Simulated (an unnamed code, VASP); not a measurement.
# Sn in VASP and in the unnamed code

The input INCAR:

```
  PREC = Accurate
  ENCUT = 520
  EDIFF = 1E-6
  ISMEAR = -1
  SIGMA = 0.1
  LREAL = F
  LASPH = T
  NELM = 80
  ALGO = Normal
  ISIF = 2
  LWAVE = F
  LCHARG = F
  GGA = CA
  NBANDS = 21
```

The input KPOINTS:

```
Automatic mesh
0
Gamma
  14 14 14
```

POSCAR

```
Sn
1.0
    0.0000000000      3.3222233095      3.3222233095
    3.3222233095      0.0000000000      3.3222233095
    3.3222233095      3.3222233095      0.0000000000
Sn
2
Direct
    0.5000000000      0.5000000000      0.5000000000
    0.7500000000      0.7500000000      0.7500000000
```

Input for the unnamed code:

```yaml
crystal:
  lattice:
    - [0.0, 3.3222233095, 3.3222233095]
    - [3.3222233095, 0.0, 3.3222233095]
    - [3.3222233095, 3.3222233095, 0.0]
  atoms:
    - { symbol: Sn, position: [0.5, 0.5, 0.5] }
    - { symbol: Sn, position: [0.75, 0.75, 0.75] }
hamiltonian:
  xc: lda
  pseudopotentials:
    kind: paw
    paw:
      Sn: "pseudopotentials/Sn.paw"
basis:
  ecutwfc: 420
  fft_grid_basis: typed
kpoints:
  mp_grid: { grid: [14, 14, 14], shift: [0, 0, 0] }
magnetization:
  spin_polarized: false
scf:
  occupations: { method: fermi_dirac, width: 0.1 }
output:
  stress: true
```

Alike in both runs: task single point; functional LDA; k mesh 14 × 14 × 14; occupations fermi-dirac, width 0.1 eV; no spin polarisation.

|  | VASP | unnamed code |
| --- | --- | --- |
| version | VASP 6.6.1 | unnamed code |
| potentials or method | VASP PAW LDA potentials, release 64 (Sn_d), cutoff 520 eV | plane waves (420 eV) with PAW, scalar-relativistic |
| valence electrons in the cell | 28 | 28 |

|  | VASP | unnamed code | unnamed code less VASP |
| --- | --- | --- | --- |
| pressure (GPa) | -2.9 | -2.9 | +0.03 |

LDA's correlation is that of Perdew and Zunger in VASP and of Perdew and Wang (1992) in the unnamed code.
